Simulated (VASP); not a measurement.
# HgTe (F-43m) in VASP: a series of runs, part 2 of 2

VASP 6.6.1. The steps go on from the part before.

## 3. Relaxation of cell and atoms, PBE-based screened hybrid with 25 % exact exchange

This run uses another cell than the first one, of 33.22 Å³/atom.

Input file POSCAR:

```
HgTe
1.0
    0.0000000000      3.2145000000      3.2145000000
    3.2145000000      0.0000000000      3.2145000000
    3.2145000000      3.2145000000      0.0000000000
Hg Te
1 1
Direct
    0.0000000000      0.0000000000      0.0000000000
    0.7500000000      0.7500000000      0.7500000000
```

Input file INCAR.step1:

```
PREC = Accurate
ENCUT = 500
EDIFF = 1E-5
ISMEAR = -1
SIGMA = 0.05
LREAL = False
LASPH = True
NELM = 120
ALGO = Normal
LWAVE = True
LCHARG = False
GGA = PE
NBANDS = 16
GGA_COMPAT = False
IBRION = 2
ISIF = 3
EDIFFG = -0.005
NELMIN = 4
NSW = 100
KPAR = 8
```

Input file INCAR.step2:

```
PREC = Accurate
ENCUT = 500
EDIFF = 1E-7
ISMEAR = -1
SIGMA = 0.05
LREAL = False
LASPH = True
NELM = 120
ALGO = Normal
ISIF = 3
LWAVE = False
LCHARG = False
GGA = PE
LHFCALC = True
AEXX = 0.25
HFSCREEN = 0.3
PRECFOCK = Normal
IBRION = 2
NSW = 60
EDIFFG = -0.01
ISTART = 1
GGA_COMPAT = False
NELMIN = 4
KPAR = 8
```

Input file KPOINTS:

```
regular mesh
0
Gamma
  4 4 4
```

Potentials or basis: VASP PAW PBE potentials, release 64 (Hg, Te).

On the command line:

```console
> cat potpaw_PBE.64/Hg/POTCAR potpaw_PBE.64/Te/POTCAR > POTCAR
> cp INCAR.step1 INCAR
> mpirun -np 8 vasp_std > vasp.out
> cp INCAR.step2 INCAR
> mpirun -np 8 vasp_std > vasp.out
```

OUTCAR:

```text
PREC = Accurate
   ENCUT = 500
   EDIFF = 1E-7
   ISMEAR = -1
   LREAL = False
   LASPH = True
   NELM = 120
   ISIF = 3
   GGA = PE
   LHFCALC = True
   AEXX = 0.25
   HFSCREEN = 0.3
   PRECFOCK = Normal
   IBRION = 2
   NSW = 60
   EDIFFG = -0.01
   ISTART = 1
   NELMIN = 4

 ion  position               nearest neighbor table
   1  0.000  0.000  0.000-   2 2.78   2 2.78   2 2.78   2 2.78
   2  0.750  0.750  0.750-   1 2.78   1 2.78   1 2.78   1 2.78

  LATTYP: Found a face centered cubic cell.
 ALAT       =     6.4290000000

  Lattice vectors:

 A1 = (   0.0000000000,   3.2145000000,   3.2145000000)
 A2 = (   3.2145000000,   0.0000000000,   3.2145000000)
 A3 = (   3.2145000000,   3.2145000000,   0.0000000000)

Analysis of symmetry for initial positions (statically):
=====================================================================
 Subroutine PRICEL returns:
 Original cell was already a primitive cell.

 Routine SETGRP: Setting up the symmetry group for a
 face centered cubic supercell.

 Subroutine GETGRP returns: Found 24 space group operations
 (whereof 24 operations were pure point group operations)
 out of a pool of 48 trial point group operations.

The static configuration has the point symmetry T_d .
[... 144 lines left out ...]

 number of electron      18.0000000 magnetization

 Free energy of the ion-electron system (eV)
  ---------------------------------------------------
  ext. energy  EPLUGINS =         0.00000000
  ---------------------------------------------------
  free energy    TOTEN  =        -4.43627785 eV

  energy without entropy =       -4.43319740  energy(sigma->0) =       -4.43473762

------------------------ aborting loop because EDIFF is reached ----------------------------------------

  FORCE on cell =-STRESS in cart. coord.  units (eV):
  Direction    XX          YY          ZZ          XY          YZ          ZX
  --------------------------------------------------------------------------------------
  -------------------------------------------------------------------------------------
  Total        1.5004223      1.5004223      1.5004223     -0.0000000      0.0000000      0.0000000
  in kB       36.1871019     36.1871019     36.1871019     -0.0000000      0.0000000      0.0000000
  external PRESSURE =      36.1871019 kB  Pullay stress =       0.0000000 kB
[... 59 lines left out ...]
--------------------------------------- Ionic step        3  -------------------------------------------

 number of electron      18.0000000 magnetization

 Free energy of the ion-electron system (eV)
  ---------------------------------------------------
  ext. energy  EPLUGINS =         0.00000000
  ---------------------------------------------------
  free energy    TOTEN  =        -4.49176112 eV

  energy without entropy =       -4.48876891  energy(sigma->0) =       -4.49026502

 E-fermi :   2.1534     XC(G=0):  -7.2069

 val. band max:        2.1186803653   @ k =   0.0000   0.0000   0.0000
 cond. band min:       3.3212480140   @ k =   0.5000   0.0000   0.0000
 fundamental gap:      1.2025676488
 Fermi energy:         2.1533770081

 k-point     1 :       0.0000    0.0000    0.0000
  band No.  band energies     occupation
      1     -10.3479      2.00000
      2      -5.9137      2.00000
      3      -5.9137      2.00000
      4      -5.9137      2.00000
      5      -5.4544      2.00000
      6      -5.4544      2.00000
      7       1.7359      1.99953
      8       2.1187      1.33370
      9       2.1187      1.33370
     10       2.1187      1.33368
     11       7.0384      0.00000
     12       7.0384      0.00000
     13       7.0384      0.00000
[... 139 lines left out ...]
  FREE ENERGIE OF THE ION-ELECTRON SYSTEM (eV)
  ---------------------------------------------------
  free  energy   TOTEN  =        -4.4917611215 eV

  energy  without entropy=       -4.4887689113  energy(sigma->0) =       -4.49026502

 reached required accuracy - stopping structural energy minimisation
```

It took 11 min on 8 MPI ranks of Intel Xeon Platinum 8375C at 2.90GHz (Ice Lake), shared host; peak memory 0.33 GiB.

What came out:

```
Free energy                           : -4.4918 eV
Relaxed volume                        : 35.86 Å³/atom
Relaxed cell                          : a = 4.664 Å, b = 4.664 Å, c = 4.664 Å, α = 60.00°, β = 60.00°, γ = 60.00°
Space group after relaxing (to 0.1 Å) : F-43m (No. 216)
Energy gained by relaxing             : 27.7 meV/atom
Ionic steps                           : 3
Pressure after relaxing               : 0.0 GPa
Band gap on the k mesh                : zero (filled and empty bands touch)
```

The path:
| step | energy change (eV) | largest force (eV/Å) | pressure (GPa) | volume (Å³) |
| --- | --- | --- | --- | --- |
| 1 | 0.0000 | 0.0000 | 3.62 | 66.43 |
| 2 | -0.0480 | 0.0000 | -1.07 | 73.91 |
| 3 | -0.0555 | 0.0000 | 0.01 | 71.72 |

Final structure:
```
Hg Te
1.0
     0.00000    3.29767    3.29767
     3.29767    0.00000    3.29767
     3.29767    3.29767    0.00000
Hg Te
1 1
Direct
  0.00000 0.00000 0.00000
  0.75000 0.75000 0.75000
```

Levels at points of the mesh, in eV from the Fermi level:
| k point | band 5 | band 6 | band 7 | band 8 | band 9 | band 10 | band 11 | band 12 | band 13 |
| --- | --- | --- | --- | --- | --- | --- | --- | --- | --- |
| (0.00, 0.00, 0.00) | -7.61 | -7.61 | -0.42 | -0.03 | -0.03 | -0.03 | 4.89 | 4.89 | 4.89 |
| (0.50, 0.00, 0.00) | -7.59 | -7.29 | -5.42 | -0.97 | -0.97 | 1.17 | 5.66 | 5.66 | 7.46 |
| (0.50, 0.50, 0.00) | -7.55 | -7.15 | -5.45 | -2.19 | -2.19 | 2.41 | 3.04 | 8.77 | 9.50 |

Caveat: the k points lie up to 0.41 Å⁻¹ apart in the final cell; the PAW data sets were made with another functional, which shifts forces and pressure a little; spin-orbit coupling is left out, which moves the levels of the heavy elements. Zero-point motion and thermal expansion aren't in these numbers.

## 4. Single point, PBE0

This run uses another cell than the first one, of 33.22 Å³/atom.

POSCAR is that of step 3.

Input file INCAR.step1:

```
SYSTEM = HgTe
PREC = Accurate
ENCUT = 520
EDIFF = 1E-5
ISMEAR = -1
SIGMA = 0.05
LREAL = .FALSE.
LASPH = .TRUE.
NELM = 100
ALGO = Normal
ISIF = 2
LWAVE = .TRUE.
LCHARG = .FALSE.
NBANDS = 16
GGA = PE
```

Input file INCAR.step2:

```
SYSTEM = HgTe
PREC = Accurate
ENCUT = 520
EDIFF = 1E-7
ISMEAR = -1
SIGMA = 0.05
LREAL = .FALSE.
LASPH = .TRUE.
NELM = 100
ALGO = Normal
ISIF = 2
LWAVE = .FALSE.
LCHARG = .FALSE.
GGA = PE
LHFCALC = .TRUE.
AEXX = 0.25
PRECFOCK = Normal
NBANDS = 16
ISTART = 1
```

Input file KPOINTS:

```
regular mesh
0
G
  6 6 6
  0 0 0
```

On the command line:

```console
> cat potpaw_PBE.64/Hg/POTCAR potpaw_PBE.64/Te/POTCAR > POTCAR
> cp INCAR.step1 INCAR
> mpirun -np 1 vasp_std > vasp.out
> cp INCAR.step2 INCAR
> mpirun -np 1 vasp_std > vasp.out
```

Wall time 2.6 h (1 thread of Intel Xeon Platinum 8259CL at 2.50GHz (Skylake/Cascade Lake), shared host); peak memory 0.24 GiB.

It converged, with:

- Free energy: -5.2273 eV
- Pressure: 2.8 GPa
- Band gap on the k mesh: 0.54 eV

Levels at points of the mesh, in eV from the valence-band top:
```tsv
k point	band 6	band 7	band 8	band 9	band 10	band 11	band 12	band 13
(0.00, 0.00, 0.00)	-8.08	0.00	0.00	0.00	0.54	5.62	5.62	5.62
(0.50, 0.00, 0.00)	-7.70	-6.13	-1.14	-1.14	1.99	6.48	6.48	8.37
(0.50, 0.50, 0.00)	-7.53	-6.06	-2.60	-2.60	3.24	3.67	10.02	10.82
```

Caveat: the PAW data sets were made with another functional, which shifts forces and pressure a little; spin-orbit coupling is left out, which moves the levels of the heavy elements.

## 5. The runs side by side

```csv
task,level,cell,k mesh,cutoff (eV),second try,screening parameter,gap on the mesh (eV),pressure (GPa)
single point,PBE0,"a = 4.635 Å, angles 60.0°, 2 atoms",4 × 4 × 4,520,-,-,0.62,0.4
relaxation of cell and atoms,PBE-based screened hybrid with 25 % exact exchange,"relaxed from a = 4.546 Å, angles 60.0°, 2 atoms",4 × 4 × 4,500,timeout,0.3 1/Å,none,0.0
single point,PBE0,"a = 4.546 Å, angles 60.0°, 2 atoms",6 × 6 × 6,520,-,-,0.54,2.8
```

Alike in all rows: potentials or basis VASP PAW PBE potentials, release 64 (Hg, Te); no spin polarisation; smearing fermi-dirac 0.05 eV.

Caveats: some runs use coarse meshes; the PAW data sets were made with another functional, which shifts forces and pressure a little; spin-orbit coupling is left out, which moves the levels of the heavy elements.

Absolute energies hang on the potentials; compare differences alone.

The gap in the log of VASP goes by the Fermi energy; the results here count the filled bands.